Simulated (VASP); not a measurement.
# B (P4/mmm) in VASP: a series of runs

The runs below take B through single point, with PBE.

Everything below comes from runs of VASP 6.6.1. Logs are shortened: lines on timing, memory, paths and dates and some standing lists are left out, and cuts for length are marked.

## 1. The cell of the first run

Symmetry: P4/mmm, No. 123, tetragonal system. The conventional cell has a = 1.829 Å, b = 1.829 Å, c = 1.886 Å, α = 90.00°, β = 90.00°, γ = 90.00°. Within 2.4 Å of B (site symmetry 4/mmm) lie 6 B at 1.83 to 1.89 Å.

## 2. Single point, PBE (x and y stretched by -3 %, z held)

Input file INCAR:

```
  PREC = Accurate
  ENCUT = 500
  EDIFF = 1E-6
  ISMEAR = -1
  SIGMA = 0.05
  LREAL = F
  LASPH = T
  NELM = 120
  ALGO = Normal
  ISIF = 2
  LWAVE = F
  LCHARG = F
  GGA = PE
  NBANDS = 8
  GGA_COMPAT = F
```

Input file KPOINTS:

```
Automatic mesh
0
Gamma
  18 18 18
```

Input file POSCAR:

```
B
1.0
    1.8289429355      0.0000000000      0.0000000000
    0.0000000000      1.8289429355      0.0000000000
    0.0000000000      0.0000000000      1.8855081809
B
1
Direct
    0.0000000000      0.0000000000      0.0000000000
```

Potentials or basis: VASP PAW PBE potentials, release 64 (B).

Run with:

```console
$ cat potpaw_PBE.64/B/POTCAR > POTCAR
$ mpirun -np 1 vasp_std > vasp.out
```

OUTCAR:

```text
PREC = Accurate
   ENCUT = 500
   EDIFF = 1E-6
   ISMEAR = -1
   LREAL = F
   LASPH = T
   NELM = 120
   ISIF = 2
   GGA = PE

 ion  position               nearest neighbor table
   1  0.000  0.000  0.000-

  LATTYP: Found a simple tetragonal cell.
 ALAT       =     1.8289429355
 C/A-ratio  =     1.0309278350

  Lattice vectors:

 A1 = (   1.8289429355,   0.0000000000,   0.0000000000)
 A2 = (   0.0000000000,   1.8289429355,   0.0000000000)
 A3 = (   0.0000000000,   0.0000000000,   1.8855081809)

Analysis of symmetry for initial positions (statically):
=====================================================================
 Subroutine PRICEL returns:
 Original cell was already a primitive cell.

 Routine SETGRP: Setting up the symmetry group for a
 simple tetragonal supercell.

 Subroutine GETGRP returns: Found 16 space group operations
 (whereof 16 operations were pure point group operations)
 out of a pool of 16 trial point group operations.

The static configuration has the point symmetry D_4h.

Analysis of symmetry for dynamics (positions and initial velocities):
=====================================================================
 Subroutine PRICEL returns:
 Original cell was already a primitive cell.

 Routine SETGRP: Setting up the symmetry group for a
 simple tetragonal supercell.

 Subroutine GETGRP returns: Found 16 space group operations
 (whereof 16 operations were pure point group operations)
 out of a pool of 16 trial point group operations.

The dynamic configuration has the point symmetry D_4h.

 Subroutine INISYM returns: Found 16 space group operations
 (whereof 16 operations are pure point group operations),
 and found     1 'primitive' translations

----------------------------------------------------------------------------------------

                                     Primitive cell

  volume of cell :       6.3071

  direct lattice vectors                    reciprocal lattice vectors
     1.828942935  0.000000000  0.000000000     0.546763915  0.000000000  0.000000000
     0.000000000  1.828942935  0.000000000     0.000000000  0.546763915  0.000000000
     0.000000000  0.000000000  1.885508181     0.000000000  0.000000000  0.530360998

  length of vectors
     1.828942935  1.828942935  1.885508181     0.546763915  0.546763915  0.530360998

  position of ions in fractional coordinates (direct lattice)
     0.000000000  0.000000000  0.000000000

  ion indices of the primitive-cell ions
   primitive index   ion index
                 1           1

----------------------------------------------------------------------------------------

 KPOINTS: Automatic mesh

Automatic generation of k-mesh.
 Grid dimensions read from file:
 generate k-points for:   18   18   18

 Generating k-lattice:

  Cartesian coordinates                     Fractional coordinates (reciprocal lattice)
     0.030375773  0.000000000  0.000000000     0.055555556  0.000000000  0.000000000
     0.000000000  0.030375773  0.000000000     0.000000000  0.055555556  0.000000000
     0.000000000  0.000000000  0.029464500     0.000000000  0.000000000  0.055555556

  Length of vectors
     0.030375773  0.030375773  0.029464500

  Shift w.r.t. Gamma in fractional coordinates (k-lattice)
     0.000000000  0.000000000  0.000000000

 Subroutine IBZKPT returns following result:
 ===========================================

 Found    550 irreducible k-points:

 Following reciprocal coordinates:
            Coordinates               Weight
  0.000000  0.000000  0.000000      1.000000
  0.055556  0.000000  0.000000      4.000000
  0.111111  0.000000  0.000000      4.000000
  0.166667  0.000000  0.000000      4.000000
  0.222222  0.000000  0.000000      4.000000
  0.277778  0.000000  0.000000      4.000000
[... 16 lines left out ...]
  0.277778  0.111111  0.000000      8.000000
  0.333333  0.111111  0.000000      8.000000
 [... further k-points ...]
   k-points           NKPTS =    550   k-points in BZ     NKDIM =    550   number of bands    NBANDS=      8
   number of dos      NEDOS =    301   number of ions     NIONS =      1
   total plane-waves  NPLWV =   2744
   dimension x,y,z NGX =    14 NGY =   14 NGZ =   14
   dimension x,y,z NGXF=    28 NGYF=   28 NGZF=   28
   ions per type =               1
   NGX,Y,Z   is equivalent  to a cutoff of  12.73, 12.73, 12.34 a.u.
   NGXF,Y,Z  is equivalent  to a cutoff of  25.45, 25.45, 24.69 a.u.
 SYSTEM =  unknown system
   PREC   = accura    normal or accurate (medium, high low for compatibility)
   ISTART =      0    job   : 0-new  1-cont  2-samecut
   ICHARG =      2    charge: 1-file 2-atom 10-const
   ISPIN  =      1    spin polarized calculation?
   LNONCOLLINEAR =      F non collinear calculations
   LSORBIT =      F    spin-orbit coupling
   LASPH  =      T    aspherical Exc in radial PAW
   ENCUT  =  500.0 eV  36.75 Ry    6.06 a.u.   3.33  3.33  3.44*2*pi/ulx,y,z
   NELM   =    120;   NELMIN=  2; NELMDL= -5     # of ELM steps
   EDIFF  = 0.1E-05   stopping-criterion for ELM
   LREAL  =      F    real-space projection
[... 7 lines left out ...]
   TEBEG  =    0.0;   TEEND  =   0.0 temperature during run
   PSTRESS=    0.0 pullay stress
   NELECT =       3.0000    total number of electrons
   NUPDOWN=      -1.0000    fix difference up-down
   EMIN   =  10.00;   EMAX   =-10.00  energy-range for DOS
   EFERMI =   0.00;   METHOD = LEGACY
   ISMEAR =    -1;   SIGMA  =   0.05  broadening in eV -4-tet -1-fermi 0-gaus
   EFERMI_NEDOS =   21; number of points for ismear=-14 and -15
   IALGO  =     38    algorithm
   IMIX   =      4    mixing-type and parameters
     AMIX     =   0.40;   BMIX     =  1.00
     AMIX_MAG =   1.60;   BMIX_MAG =  1.00
  volume/ion in A,a.u.               =       6.31        42.56
  Fermi-wavevector in a.u.,A,eV,Ry     =   1.277926  2.414930 22.219601  1.633095
  Thomas-Fermi vector in A             =   2.410498
   LORBIT       =      0    0 simple, 1 ext, 2 COOP (PROOUT), +10 PAW based schemes
   GGA     = PE    functional components
   LHFCALC =     F    Hartree Fock is set to
   AEXX    =    0.0000 exact exchange contribution
   IVDW    =     0    specifies the selected vdW correction
   LEPSILON=     F    determine dielectric tensor
   LRPA    =     F    only Hartree local field effects (RPA)
 non-spin polarized calculation
  energy-cutoff  :      500.00
  volume of cell :        6.31
 maximum number of plane-waves:       174
 NGX is ok and might be reduce to    14
   NGX =  7   NGY =  7   NGZ =  7

 number of electron       3.0000000 magnetization

 Free energy of the ion-electron system (eV)
  ---------------------------------------------------
  ext. energy  EPLUGINS =         0.00000000
  ---------------------------------------------------
  free energy    TOTEN  =        -5.58377112 eV

  energy without entropy =       -5.58091961  energy(sigma->0) =       -5.58234537

 E-fermi :   7.6588     XC(G=0): -12.6307

 val. band max:        7.6291834894   @ k =   0.3333   0.0000   0.1111
 cond. band min:       7.6594568474   @ k =   0.2222   0.0556   0.3333
 fundamental gap:      0.0302733580
 Fermi energy:         7.6588049200

 k-point     1 :       0.0000    0.0000    0.0000
  band No.  band energies     occupation
      1      -8.7314      2.00000
      2      20.6852      0.00000
      3      22.5665      0.00000
      4      22.5665      0.00000
      5      31.6366      0.00000
      6      33.1623      0.00000
      7      42.5358      0.00000
      8      62.4008      0.00000

 k-point     2 :       0.0556    0.0000    0.0000
  band No.  band energies     occupation
      1      -8.6211      2.00000
      2      20.7836      0.00000
      3      21.3523      0.00000
      4      22.6621      0.00000
      5      31.9375      0.00000
      6      34.3069      0.00000
      7      42.4833      0.00000
      8      61.4594      0.00000

 k-point     3 :       0.1111    0.0000    0.0000
  band No.  band energies     occupation
      1      -8.2906      2.00000
      2      18.7498      0.00000
      3      21.0746      0.00000
      4      22.9446      0.00000
      5      32.4205      0.00000
      6      37.0127      0.00000
      7      42.4162      0.00000
      8      59.0463      0.00000

 k-point     4 :       0.1667    0.0000    0.0000
  band No.  band energies     occupation
      1      -7.7408      2.00000
      2      15.7938      0.00000
      3      21.5451      0.00000
      4      23.4002      0.00000
      5      33.0882      0.00000
      6      39.5505      0.00000
      7      42.9714      0.00000
      8      56.0010      0.00000

 k-point     5 :       0.2222    0.0000    0.0000
  band No.  band energies     occupation
      1      -6.9737      2.00000
      2      12.8386      0.00000
      3      22.1700      0.00000
      4      24.0035      0.00000
      5      33.9805      0.00000
      6      40.1676      0.00000
      7      45.3857      0.00000
      8      52.8940      0.00000
[... 177 lines left out ...]
 k-point    22 :       0.2222    0.1111    0.0000
  band No.  band energies     occupation
      1      -6.5312      2.00000
      2      12.9963      0.00000
      3      20.9648      0.00000
      4      22.5475      0.00000
      5      36.2942      0.00000
      6      40.0492      0.00000
      7      45.8144      0.00000
      8      52.7405      0.00000

 k-point    23 :       0.2778    0.1111    0.0000
  band No.  band energies     occupation
      1      -5.5498      2.00000
      2      10.2594      0.00000
      3      21.7368      0.00000
      4      23.2771      0.00000
      5      37.0001      0.00000
      6      39.1789      0.00000
      7      48.5386      0.00000
      8      50.3150      0.00000

 k-point    24 :       0.3333    0.1111    0.0000
  band No.  band energies     occupation
      1      -4.3624      2.00000
      2       7.6614      0.97378
      3      22.6175      0.00000
      4      24.0491      0.00000
      5      36.7754      0.00000
      6      39.2594      0.00000
      7      47.8873      0.00000
      8      47.9570      0.00000

 [... further k-points ...]

------------------------ aborting loop because EDIFF is reached ----------------------------------------

  FORCE on cell =-STRESS in cart. coord.  units (eV):
  Direction    XX          YY          ZZ          XY          YZ          ZX
  --------------------------------------------------------------------------------------
  -------------------------------------------------------------------------------------
  Total        0.7383627      0.7383627      0.4451481      0.0000000      0.0000000      0.0000000
  in kB      187.5649086    187.5649086    113.0801501      0.0000000      0.0000000      0.0000000
  external PRESSURE =     162.7366557 kB  Pullay stress =       0.0000000 kB

 VOLUME and BASIS-vectors are now :
 -----------------------------------------------------------------------------
  energy-cutoff  :      500.00
  volume of cell :        6.31
      direct lattice vectors                 reciprocal lattice vectors
     1.828942935  0.000000000  0.000000000     0.546763915  0.000000000  0.000000000
     0.000000000  1.828942935  0.000000000     0.000000000  0.546763915  0.000000000
     0.000000000  0.000000000  1.885508181     0.000000000  0.000000000  0.530360998

 POSITION                                       TOTAL-FORCE (eV/Angst)
 -----------------------------------------------------------------------------------
      0.00000      0.00000      0.00000         0.000000      0.000000      0.000000
 -----------------------------------------------------------------------------------
    total drift:                                0.000000     -0.000000      0.000000

  FREE ENERGIE OF THE ION-ELECTRON SYSTEM (eV)
  ---------------------------------------------------
  free  energy   TOTEN  =        -5.5837711232 eV

  energy  without entropy=       -5.5809196076  energy(sigma->0) =       -5.58234537
```

Run time: 10 s. Hardware: 1 thread of Intel Xeon 8259CL, shared host; peak memory 0.12 GiB.

Results:

* Free energy: -5.5838 eV
* Pressure: 16.3 GPa
* Band gap on the k mesh: zero (an odd number of electrons rules out a gap without spin polarisation)

Caveat: the cell differs from its parent crystal (x and y stretched by -3 %, z held); the cell stands under pressure.

## 3. Single point, PBE (z stretched by +1.5 % at fixed volume)

Input file INCAR:

```
SYSTEM = B
PREC = Accurate
ENCUT = 500
EDIFF = 1E-6
ISMEAR = -1
SIGMA = 0.05
LREAL = .False.
LASPH = .True.
NELM = 120
ALGO = Normal
ISIF = 2
LWAVE = .False.
LCHARG = .False.
GGA = PE
NBANDS = 8
GGA_COMPAT = .False.
```

Input file KPOINTS:

```
regular mesh
0
Gamma
  18 18 18
  0 0 0
```

Input file POSCAR:

```
B
1.0
    1.8715239965      0.0000000000      0.0000000000
    0.0000000000      1.8715239965      0.0000000000
    0.0000000000      0.0000000000      1.9137908036
B
1
Direct
    0.0000000000      0.0000000000      0.0000000000
```

Potentials or basis: VASP PAW PBE potentials, release 64 (B).

Run with:

```console
$ cat potpaw_PBE.64/B/POTCAR > POTCAR
$ mpirun -np 1 vasp_std > vasp.out
```

It took 12 s on 1 thread of Intel Xeon 8259CL, shared host; peak memory 0.12 GiB.

The run converged. Its results:

* Free energy: -5.6048 eV
* Pressure: 0.2 GPa
* Band gap on the k mesh: zero (an odd number of electrons rules out a gap without spin polarisation)

Stress tensor (GPa, compression positive):
```
 1.78  0.00  0.00
 0.00  1.78  0.00
 0.00  0.00 -2.85
```

Levels at points of the mesh, in eV from the Fermi level:
```csv
k point,band 1,band 2,band 3,band 4,band 5
"(0.00, 0.00, 0.00)",-15.80,12.71,14.02,14.02,23.46
"(0.50, 0.00, 0.00)",-8.22,-6.02,16.80,17.97,29.68
"(0.50, 0.50, 0.00)",-1.81,-1.81,4.74,8.33,20.13
"(0.00, 0.00, 0.50)",-8.31,-6.66,17.60,17.60,30.31
"(0.50, 0.00, 0.50)",-2.30,-1.80,4.04,8.06,20.85
"(0.50, 0.50, 0.50)",3.21,3.21,3.77,16.36,16.67
```
